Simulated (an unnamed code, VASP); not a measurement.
**Sr: VASP beside the unnamed code**

Contents of INCAR:

```
SYSTEM = Sr
ALGO = Fast ; EDIFF = 1E-7
ENCUT = 520 ; ISIF = 2
ISMEAR = 0 ; LASPH = .True.
LCHARG = .False. ; LREAL = .False.
LWAVE = .False. ; NBANDS = 17
NELM = 80 ; PREC = Accurate
SIGMA = 0.1
```

KPOINTS

```
k-points
0
Gamma
  12 12 12
  0 0 0
```

Contents of POSCAR:

```
Sr
1.0
   -3.6480943249      3.6480943249      1.9891082888
    3.6480943249     -3.6480943249      1.9891082888
    3.6480943249      3.6480943249     -1.9891082888
Sr
2
Direct
    0.7500000000      0.2500000000      0.5000000000
    0.0000000000      0.0000000000      0.0000000000
```

Input for the unnamed code:

```yaml
crystal:
  lattice:
    - [-3.6480943249, 3.6480943249, 1.9891082888]
    - [3.6480943249, -3.6480943249, 1.9891082888]
    - [3.6480943249, 3.6480943249, -1.9891082888]
  atoms:
    - { symbol: Sr, position: [0.75, 0.25, 0.5] }
    - { symbol: Sr, position: [0.0, 0.0, 0.0] }
basis:
  ecutwfc: 420
kpoints:
  mp_grid: { grid: [12, 12, 12] }
hamiltonian:
  xc: lda
scf:
  occupations: { method: gaussian, width: 0.1 }
output:
  forces: true
  stress: true
  eigenvalues: true
```

Alike in both runs: task single point; functional LDA; k mesh 12 × 12 × 12; occupations gaussian, width 0.1 eV; no spin polarisation.

```csv
,VASP,unnamed code
version,VASP 6.6.1,unnamed code
potentials or method,"VASP PAW LDA potentials, release 64 (Sr_sv)","scalar-relativistic, plane waves, PAW"
plane-wave cutoff (eV),520,420
valence electrons in the cell,20,20
```

|  | VASP | unnamed code | unnamed code less VASP |
| --- | --- | --- | --- |
| gap on the k mesh at the Fermi level (eV) | none | none | - |
| pressure (GPa) | -1.0 | -1.0 | +0.03 |
| traceless stress, the component that is largest in VASP (GPa) | -0.37 | -0.37 | +0.001 |

LDA's correlation is that of Perdew and Zunger in VASP and of Perdew and Wang (1992) in the unnamed code. A gap of «none» marks a metal or a gap that the smearing closes.

Cost of the runs:

|  | VASP | unnamed code |
| --- | --- | --- |
| wall time | not given | 22 s |
| run on | 1 core | 1 thread |
| processor | Intel Xeon 6975P-C (Granite Rapids) | not recorded |
| launch command | `mpirun -np 1 vasp_std > vasp.out` | `dft run input.yaml --threads 1 --pin off --max-ram 2560MiB --backend cpu --events-out ev --progress --plain --runs-dir out` |

Each time is that of a single run on a shared host, so it is rough. A time includes anything else that the run computed. The unnamed code was a development build.
